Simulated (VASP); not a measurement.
# LiTlS2 (P1) in VASP: single point with PBEsol

Aim: the single point of LiTlS2 with PBEsol.

Program: VASP 6.6.1. These are calculated values, not measurements. Logs are shortened: lines on timing, memory, paths and dates and some standing lists are left out, and cuts for length are marked.

## 1. The cell of the first run

The typed cell holds 16 atoms: a = 8.063 Å, b = 8.063 Å, c = 5.669 Å, α = 90.00°, β = 90.00°, γ = 90.00°.

## 2. Single point, PBEsol

INCAR

```
PREC = Accurate
ENCUT = 520
EDIFF = 1E-6
ISMEAR = -1
SIGMA = 0.039
LREAL = Auto
LASPH = True
NELM = 80
ALGO = Normal
ISIF = 2
LWAVE = False
LCHARG = True
GGA = PS
LELF = True
LVHAR = True
NBANDS = 70
```

KPOINTS

```
regular mesh
0
Gamma
  2 2 2
```

POSCAR

```
LiTlS2
1.0
    8.0631360000      0.0000000000      0.0000000000
    0.0000000000      8.0631360000      0.0000000000
    0.0000000000      0.0000000000      5.6692730000
Li S Tl
4 8 4
Direct
   -0.0173557782     -0.0046892425     -0.0118937649
    0.0128926264      0.5013082999      0.0195160826
    0.4817672677     -0.0007652110     -0.0265196261
    0.4951114554      0.5026846874      0.0239411649
   -0.0048845759      0.2374507884      0.2185530667
    0.2306870429      0.0068805735      0.7677654613
    0.0061407869      0.7466472102      0.2332404878
    0.2609577713      0.5043385105      0.7630888475
    0.4866034754      0.2534781752      0.2271074263
    0.7503940154     -0.0070431653      0.7591423098
    0.5118674670      0.7624757911      0.2368136091
    0.7528743159      0.4949252995      0.7908126844
    0.2476247455      0.2563146647      0.5017571036
    0.2573052222      0.7514588617      0.4974115729
    0.7547808942      0.2606169609      0.4897980746
    0.7539408984      0.7525633947      0.5001911180
```

Potentials or basis: VASP PAW PBE potentials, release 64 (Li_sv, S, Tl_d).

Launch:

```bash
$ cat potpaw_PBE.64/Li_sv/POTCAR potpaw_PBE.64/S/POTCAR potpaw_PBE.64/Tl_d/POTCAR > POTCAR
$ mpirun -np 1 vasp_std > vasp.out
```

OUTCAR:

```text
PREC = Accurate
   ENCUT = 520
   EDIFF = 1E-6
   ISMEAR = -1
   LREAL = Auto
   LASPH = True
   NELM = 80
   ISIF = 2
   GGA = PS

 ion  position               nearest neighbor table
   1  0.983  0.995  0.988-  10 2.28   5 2.35   6 2.36   7 2.45
   2  0.013  0.501  0.020-   7 2.32   5 2.41  12 2.47   8 2.47
   3  0.482  0.999  0.973-   6 2.34  11 2.44  10 2.48   9 2.50
   4  0.495  0.503  0.024-   9 2.32   8 2.40  11 2.42  12 2.46
   5  0.995  0.237  0.219-   1 2.35   2 2.41  15 2.48  13 2.60
   6  0.231  0.007  0.768-   3 2.34   1 2.36  13 2.52  14 2.58
   7  0.006  0.747  0.233-   2 2.32   1 2.45  14 2.52  16 2.54
   8  0.261  0.504  0.763-   4 2.40   2 2.47  13 2.49  14 2.50
   9  0.487  0.253  0.227-   4 2.32  13 2.48   3 2.50  15 2.63
  10  0.750  0.993  0.759-   1 2.28  16 2.43   3 2.48  15 2.64
  11  0.512  0.762  0.237-   4 2.42   3 2.44  16 2.46  14 2.53
  12  0.753  0.495  0.791-   4 2.46   2 2.47  15 2.55  16 2.65
  13  0.248  0.256  0.502-   9 2.48   8 2.49   6 2.52   5 2.60  15 3.97  14 3.99  14 4.07  15 4.09

  14  0.257  0.751  0.497-   8 2.50   7 2.52  11 2.53   6 2.58  13 3.99  16 4.00  16 4.06  13 4.07

  15  0.755  0.261  0.490-   5 2.48  12 2.55   9 2.63  10 2.64  16 3.97  13 3.97  13 4.09  16 4.10

  16  0.754  0.753  0.500-  10 2.43  11 2.46   7 2.54  12 2.65  15 3.97  14 4.00  14 4.06  15 4.10

  LATTYP: Found a simple tetragonal cell.
 ALAT       =     8.0631360000
 C/A-ratio  =     0.7031101795

  Lattice vectors:

 A1 = (   8.0631360000,   0.0000000000,   0.0000000000)
 A2 = (   0.0000000000,   8.0631360000,   0.0000000000)
 A3 = (   0.0000000000,   0.0000000000,   5.6692730000)

Analysis of symmetry for initial positions (statically):
=====================================================================
 Subroutine PRICEL returns:
 Original cell was already a primitive cell.

 Routine SETGRP: Setting up the symmetry group for a
 simple tetragonal supercell.

 Subroutine GETGRP returns: Found  1 space group operations
 (whereof  1 operations were pure point group operations)
 out of a pool of 16 trial point group operations.

The static configuration has the point symmetry C_1 .

Analysis of symmetry for dynamics (positions and initial velocities):
=====================================================================
 Subroutine PRICEL returns:
 Original cell was already a primitive cell.

 Routine SETGRP: Setting up the symmetry group for a
 simple tetragonal supercell.

 Subroutine GETGRP returns: Found  1 space group operations
 (whereof  1 operations were pure point group operations)
 out of a pool of 16 trial point group operations.

The dynamic configuration has the point symmetry C_1 .

 Subroutine INISYM returns: Found  1 space group operations
 (whereof  1 operations are pure point group operations),
 and found     1 'primitive' translations

----------------------------------------------------------------------------------------

                                     Primitive cell

  volume of cell :     368.5830

  direct lattice vectors                    reciprocal lattice vectors
     8.063136000  0.000000000  0.000000000     0.124021224  0.000000000  0.000000000
     0.000000000  8.063136000  0.000000000     0.000000000  0.124021224  0.000000000
     0.000000000  0.000000000  5.669273000     0.000000000  0.000000000  0.176389459

  length of vectors
     8.063136000  8.063136000  5.669273000     0.124021224  0.124021224  0.176389459

  position of ions in fractional coordinates (direct lattice)
     0.982644222  0.995310758  0.988106235
     0.012892626  0.501308300  0.019516083
     0.481767268  0.999234789  0.973480374
     0.495111455  0.502684687  0.023941165
     0.995115424  0.237450788  0.218553067
     0.230687043  0.006880573  0.767765461
[... 8 lines left out ...]
     0.754780894  0.260616961  0.489798075
     0.753940898  0.752563395  0.500191118

  ion indices of the primitive-cell ions
   primitive index   ion index
                 1           1
                 2           2
                 3           3
                 4           4
                 5           5
                 6           6
[... 8 lines left out ...]
                15          15
                16          16

----------------------------------------------------------------------------------------

 KPOINTS: regular mesh

Automatic generation of k-mesh.
 Grid dimensions read from file:
 generate k-points for:    2    2    2

 Generating k-lattice:

  Cartesian coordinates                     Fractional coordinates (reciprocal lattice)
     0.062010612  0.000000000  0.000000000     0.500000000  0.000000000  0.000000000
     0.000000000  0.062010612  0.000000000     0.000000000  0.500000000  0.000000000
     0.000000000  0.000000000  0.088194730     0.000000000  0.000000000  0.500000000

  Length of vectors
     0.062010612  0.062010612  0.088194730

  Shift w.r.t. Gamma in fractional coordinates (k-lattice)
     0.000000000  0.000000000  0.000000000

 Subroutine IBZKPT returns following result:
 ===========================================

 Found      8 irreducible k-points:

 Following reciprocal coordinates:
            Coordinates               Weight
  0.000000  0.000000  0.000000      1.000000
  0.500000  0.000000  0.000000      1.000000
  0.000000  0.500000  0.000000      1.000000
  0.500000  0.500000  0.000000      1.000000
  0.000000  0.000000  0.500000      1.000000
  0.500000  0.000000  0.500000      1.000000
  0.000000  0.500000  0.500000      1.000000
  0.500000  0.500000  0.500000      1.000000
   k-points           NKPTS =      8   k-points in BZ     NKDIM =      8   number of bands    NBANDS=     70
   number of dos      NEDOS =    301   number of ions     NIONS =     16
   total plane-waves  NPLWV = 151200
   dimension x,y,z NGX =    60 NGY =   60 NGZ =   42
   dimension x,y,z NGXF=   120 NGYF=  120 NGZF=   84
   ions per type =               4   8   4
   NGX,Y,Z   is equivalent  to a cutoff of  12.37, 12.37, 12.32 a.u.
   NGXF,Y,Z  is equivalent  to a cutoff of  24.74, 24.74, 24.63 a.u.
 SYSTEM =  unknown system
   PREC   = accura    normal or accurate (medium, high low for compatibility)
   ISTART =      0    job   : 0-new  1-cont  2-samecut
   ICHARG =      2    charge: 1-file 2-atom 10-const
   ISPIN  =      1    spin polarized calculation?
   LNONCOLLINEAR =      F non collinear calculations
   LSORBIT =      F    spin-orbit coupling
   LASPH  =      T    aspherical Exc in radial PAW
   ENCUT  =  520.0 eV  38.22 Ry    6.18 a.u.  14.99 14.99 10.54*2*pi/ulx,y,z
   NELM   =     80;   NELMIN=  2; NELMDL= -5     # of ELM steps
   EDIFF  = 0.1E-05   stopping-criterion for ELM
   LREAL  =      T    real-space projection
   EDIFFG = 0.1E-04   stopping-criterion for IOM
   NSW    =      0    number of steps for IOM
   IBRION =     -1    ionic relax: 0-MD 1-quasi-New 2-CG
   NFREE  =      0    steps in history (QN), initial steepest desc. (CG)
   ISIF   =      2    stress and relaxation
   ISYM   =      2    0-nonsym 1-usesym 2-fastsym
   POTIM  = 0.5000    time-step for ionic-motion
   TEBEG  =    0.0;   TEEND  =   0.0 temperature during run
   PSTRESS=    0.0 pullay stress
   NELECT =     112.0000    total number of electrons
   NUPDOWN=      -1.0000    fix difference up-down
   EMIN   =  10.00;   EMAX   =-10.00  energy-range for DOS
   EFERMI =   0.00;   METHOD = LEGACY
   ISMEAR =    -1;   SIGMA  =   0.04  broadening in eV -4-tet -1-fermi 0-gaus
   EFERMI_NEDOS =   21; number of points for ismear=-14 and -15
   IALGO  =     38    algorithm
   IMIX   =      4    mixing-type and parameters
     AMIX     =   0.40;   BMIX     =  1.00
     AMIX_MAG =   1.60;   BMIX_MAG =  1.00
  volume/ion in A,a.u.               =      23.04       155.46
  Fermi-wavevector in a.u.,A,eV,Ry     =   1.100616  2.079862 16.481486  1.211355
  Thomas-Fermi vector in A             =   2.237030
   LORBIT       =      0    0 simple, 1 ext, 2 COOP (PROOUT), +10 PAW based schemes
   GGA     = PS    functional components
   LHFCALC =     F    Hartree Fock is set to
   AEXX    =    0.0000 exact exchange contribution
   IVDW    =     0    specifies the selected vdW correction
   LEPSILON=     F    determine dielectric tensor
   LRPA    =     F    only Hartree local field effects (RPA)
 non-spin polarized calculation
  energy-cutoff  :      520.00
  volume of cell :      368.58
 maximum number of plane-waves:      9942
 NGX is ok and might be reduce to    60
   NGX = 29   NGY = 29   NGZ = 21

 number of electron     112.0000006 magnetization

 Free energy of the ion-electron system (eV)
  ---------------------------------------------------
  ext. energy  EPLUGINS =         0.00000000
  ---------------------------------------------------
  free energy    TOTEN  =       -63.05275674 eV

  energy without entropy =      -63.05275044  energy(sigma->0) =      -63.05275359

 E-fermi :   2.8830     XC(G=0):  -8.9232

 val. band max:        2.4505078630   @ k =   0.0000   0.0000   0.0000
 cond. band min:       3.2933283858   @ k =   0.0000   0.0000   0.0000
 fundamental gap:      0.8428205228
 Fermi energy:         2.8829792462

 k-point     1 :       0.0000    0.0000    0.0000
  band No.  band energies     occupation
      1     -40.9971      2.00000
      2     -40.8795      2.00000
      3     -40.8505      2.00000
      4     -40.7524      2.00000
      5      -9.9836      2.00000
      6      -9.8217      2.00000
[... 60 lines left out ...]
     67       8.2858      0.00000
     68       8.4148      0.00000

 k-point     2 :       0.5000    0.0000    0.0000
  band No.  band energies     occupation
      1     -40.9971      2.00000
      2     -40.8795      2.00000
      3     -40.8505      2.00000
      4     -40.7524      2.00000
      5      -9.9190      2.00000
      6      -9.8469      2.00000
[... 415 lines left out ...]
     67       8.2789      0.00000
     68       8.5156      0.00000

 k-point     8 :       0.5000    0.5000    0.5000
  band No.  band energies     occupation
      1     -40.9971      2.00000
      2     -40.8795      2.00000
      3     -40.8505      2.00000
      4     -40.7524      2.00000
      5      -9.8481      2.00000
      6      -9.8286      2.00000
[... 60 lines left out ...]
     67       8.6001      0.00000
     68       8.7601      0.00000
 [bands above 68 left out]

------------------------ aborting loop because EDIFF is reached ----------------------------------------

  FORCE on cell =-STRESS in cart. coord.  units (eV):
  Direction    XX          YY          ZZ          XY          YZ          ZX
  --------------------------------------------------------------------------------------
  -------------------------------------------------------------------------------------
  Total        1.6943342      1.0714521      1.0395175     -0.0706967      1.2003893      0.0417909
  in kB        7.3650267      4.6574480      4.5186328     -0.3073084      5.2179191      0.1816588
  external PRESSURE =       5.5137025 kB  Pullay stress =       0.0000000 kB

 VOLUME and BASIS-vectors are now :
 -----------------------------------------------------------------------------
  energy-cutoff  :      520.00
  volume of cell :      368.58
      direct lattice vectors                 reciprocal lattice vectors
     8.063136000  0.000000000  0.000000000     0.124021224  0.000000000  0.000000000
     0.000000000  8.063136000  0.000000000     0.000000000  0.124021224  0.000000000
     0.000000000  0.000000000  5.669273000     0.000000000  0.000000000  0.176389459

 POSITION                                       TOTAL-FORCE (eV/Angst)
 -----------------------------------------------------------------------------------
      7.92319      8.02533      5.60184         0.212950     -0.169078      0.199934
      0.10396      4.04212      0.11064        -0.069677     -0.195418     -0.289292
      3.88455      8.05697      5.51893         0.312782      0.131619      0.165850
      3.99215      4.05321      0.13573         0.163487      0.163571     -0.205328
      8.02375      1.91460      1.23904         0.349876      0.325463      0.100718
      1.86006      0.05548      4.35267         0.134793     -0.285105     -0.066967
[... 8 lines left out ...]
      6.08590      2.10139      2.77680        -0.494296     -0.185485      0.344989
      6.07913      6.06802      2.83572         0.434212     -0.748850      0.342520
 -----------------------------------------------------------------------------------
    total drift:                               -0.001445     -0.003338     -0.001154

  FREE ENERGIE OF THE ION-ELECTRON SYSTEM (eV)
  ---------------------------------------------------
  free  energy   TOTEN  =       -63.0527567444 eV

  energy  without entropy=      -63.0527504389  energy(sigma->0) =      -63.05275359
```

Run time: 3.7 min. Hardware: 1 thread of Intel Xeon 6975P-C (Granite Rapids), shared host; peak memory 0.44 GiB.

Results:

```yaml
Free_energy: -63.0528 eV
Largest_force: 1.025 eV/Å
Band_gap_on_the_k_mesh: 0.84 eV
```

Forces in eV/Å, atoms in the order of the input:
```
Li   0.213 -0.169  0.200
Li  -0.070 -0.195 -0.289
Li   0.313  0.132  0.166
Li   0.163  0.164 -0.205
S    0.350  0.325  0.101
S    0.135 -0.285 -0.067
S   -0.061  0.083 -0.117
S   -0.215  0.042  0.430
S    0.612 -0.245 -0.001
S   -0.504  0.864  0.224
S   -0.574 -0.148 -0.499
S    0.027  0.234 -0.511
Tl  -0.296 -0.246 -0.166
Tl  -0.033  0.380  0.048
Tl  -0.494 -0.185  0.345
Tl   0.434 -0.749  0.343
```

Levels at points of the mesh, in eV from the valence-band top:
| k point | band 53 | band 54 | band 55 | band 56 | band 57 | band 58 | band 59 | band 60 |
| --- | --- | --- | --- | --- | --- | --- | --- | --- |
| (0.00, 0.00, 0.00) | -0.48 | -0.23 | -0.02 | 0.00 | 0.84 | 2.07 | 2.55 | 2.72 |
| (0.50, 0.00, 0.00) | -0.81 | -0.78 | -0.21 | -0.14 | 2.03 | 2.07 | 2.64 | 2.74 |
| (0.00, 0.50, 0.00) | -0.86 | -0.73 | -0.21 | -0.09 | 1.99 | 2.04 | 2.62 | 2.74 |
| (0.50, 0.50, 0.00) | -0.90 | -0.82 | -0.80 | -0.70 | 2.47 | 2.67 | 2.71 | 2.79 |
| (0.00, 0.00, 0.50) | -0.60 | -0.54 | -0.53 | -0.44 | 1.19 | 1.36 | 2.45 | 3.53 |
| (0.50, 0.00, 0.50) | -0.79 | -0.73 | -0.63 | -0.59 | 2.03 | 2.08 | 2.74 | 2.79 |
| (0.00, 0.50, 0.50) | -0.81 | -0.72 | -0.60 | -0.51 | 2.00 | 2.05 | 2.72 | 2.82 |
| (0.50, 0.50, 0.50) | -0.61 | -0.51 | -0.47 | -0.42 | 2.48 | 2.66 | 2.70 | 2.79 |

Caveat: the k points lie up to 0.55 Å⁻¹ apart; the cutoff is under 1.25 times the usual one of these potentials, so pressure, stress and relaxed cells hold a basis-set (Pulay) error; the atoms stand as in a frame of molecular dynamics; the PAW data sets were made with another functional, which shifts forces and pressure a little; spin-orbit coupling is left out, which moves the levels of the heavy elements.
